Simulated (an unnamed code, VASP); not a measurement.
## InSe2 in VASP and in the unnamed code

Contents of INCAR:

```
SYSTEM = InSe2
ALGO = Normal ; EDIFF = 1E-6
ENCUT = 500 ; GGA = RP
GGA_COMPAT = .False. ; ISIF = 2
ISMEAR = 0 ; LASPH = .True.
LCHARG = .True. ; LELF = .True.
LREAL = .False. ; LVHAR = .True.
LWAVE = .False. ; NBANDS = 34
NELM = 120 ; PREC = Accurate
SIGMA = 0.15
```

KPOINTS

```
k-points
0
Gamma
  12 12 6
  0 0 0
```

The input POSCAR:

```
InSe2
1.0
    3.6794737414      0.0000000000      0.0000000000
    0.0000000000      3.6794737414      0.0000000000
    0.0000000000      0.0000000000      8.5932721433
In Se
2 4
Direct
    0.0000000000      0.5000000000      0.7051148767
    0.5000000000      0.0000000000      0.2948851233
    0.0000000000      0.5000000000      0.3669879178
    0.5000000000      0.0000000000      0.6330120822
    0.0000000000      0.0000000000      0.0000000000
    0.5000000000      0.5000000000      0.0000000000
```

Input for the unnamed code:

```yaml
crystal:
  lattice:
    - [3.6794737414, 0.0, 0.0]
    - [0.0, 3.6794737414, 0.0]
    - [0.0, 0.0, 8.5932721433]
  atoms:
    - { symbol: In, position: [0.0, 0.5, 0.7051148767] }
    - { symbol: In, position: [0.5, 0.0, 0.2948851233] }
    - { symbol: Se, position: [0.0, 0.5, 0.3669879178] }
    - { symbol: Se, position: [0.5, 0.0, 0.6330120822] }
    - { symbol: Se, position: [0.0, 0.0, 0.0] }
    - { symbol: Se, position: [0.5, 0.5, 0.0] }
basis:
  ecutwfc: 420
kpoints:
  mp_grid: { grid: [12, 12, 6] }
hamiltonian:
  xc: rpbe
scf:
  occupations: { method: gaussian, width: 0.15 }
output:
  forces: true
  eigenvalues: true
  stress: true
```

Alike in both runs: task single point; functional RPBE; k mesh 12 × 12 × 6; occupations gaussian, width 0.15 eV; no spin polarisation.

|  | VASP | unnamed code |
| --- | --- | --- |
| version | VASP 6.6.1 | unnamed code |
| potentials or method | VASP PAW PBE potentials, release 64 (In_d, Se) | scalar-relativistic, plane waves, PAW |
| plane-wave cutoff (eV) | 500 | 420 |
| valence electrons in the cell | 50 | 90 |

```csv
,VASP,unnamed code,unnamed code less VASP
gap on the k mesh at the Fermi level (eV),none,none,-
pressure (GPa),21.7,21.6,-0.10
"traceless stress, the component that is largest in VASP (GPa)",-3.40,-3.35,+0.054
rms of the force components (eV/Å),0.104,0.103,-0.0012
```

VASP's potentials were made for PBE, not for RPBE. Atom by atom the forces differ by 0.001 eV/Å (rms over components). A gap of «none» marks a metal or a gap that the smearing closes. VASP's potentials hold 50 valence electrons a cell and the unnamed code's 90, so a difference there can come from the potentials and not from the codes.

Cost of the runs:

|  | VASP | unnamed code |
| --- | --- | --- |
| wall time | not given | 11 s |
| run on | 1 core | 2 threads |
| processor | AMD EPYC (Zen 5) | Intel Xeon 6975P-C (Granite Rapids) |
| launch command | `mpirun -np 1 vasp_std > vasp.out` | `dft run input.yaml --threads 2 --pin off --max-ram 5120MiB --backend cpu --events-out ev --progress --plain --runs-dir out` |

Each time is that of a single run on a shared host, so it is rough. A time includes anything else that the run computed. The unnamed code was a development build.
